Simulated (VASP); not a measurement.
ZnF2, 18 atoms in the cell. It takes space group Im-3m (No. 229, cubic). Conventional cell: a = 10.687 Å, b = 10.687 Å, c = 10.687 Å, α = 90.00°, β = 90.00°, γ = 90.00°. Within 2.5 Å of Zn (site symmetry -4m2) lie 4 F at 1.92 Å. Within 2.5 Å of F (site symmetry mm2) lie 2 Zn at 1.92 Å. 

| Property | Result |
| --- | --- |
| Program | VASP 6.6.1 |
| Task | single point |
| Functional | PBE |
| Potentials or basis | VASP PAW PBE potentials, release 64 (Zn, F) |
| Cutoff | 520 eV |
| k mesh | 4 × 4 × 4 |
| Occupations | gaussian, width 0.02 eV |
| Spin | no spin polarisation |
| Dipole correction | no |
| Further INCAR settings | LREAL = Auto; ALGO = Normal; EDIFF = 1e-06; NBANDS = 93 |

Potentials or basis: VASP PAW PBE potentials, release 64 (Zn, F).

The run is started by

```console
$ cat potpaw_PBE.64/Zn/POTCAR potpaw_PBE.64/F/POTCAR > POTCAR
$ mpirun -np 1 vasp_std > vasp.out
```

Hardware: 1 × NVIDIA H100 80GB with 1 thread of AMD EPYC 7R13 Processor (Zen 3) (shared host).

**Question.** Estimate the wall time of this run.

**Answer.** Wall time 2.3 min on 1 × NVIDIA H100 80GB with 1 thread of AMD EPYC 7R13 Processor (Zen 3), on a shared host, peak memory 1.7 GiB. Counts: scf iterations 19, k points 8.
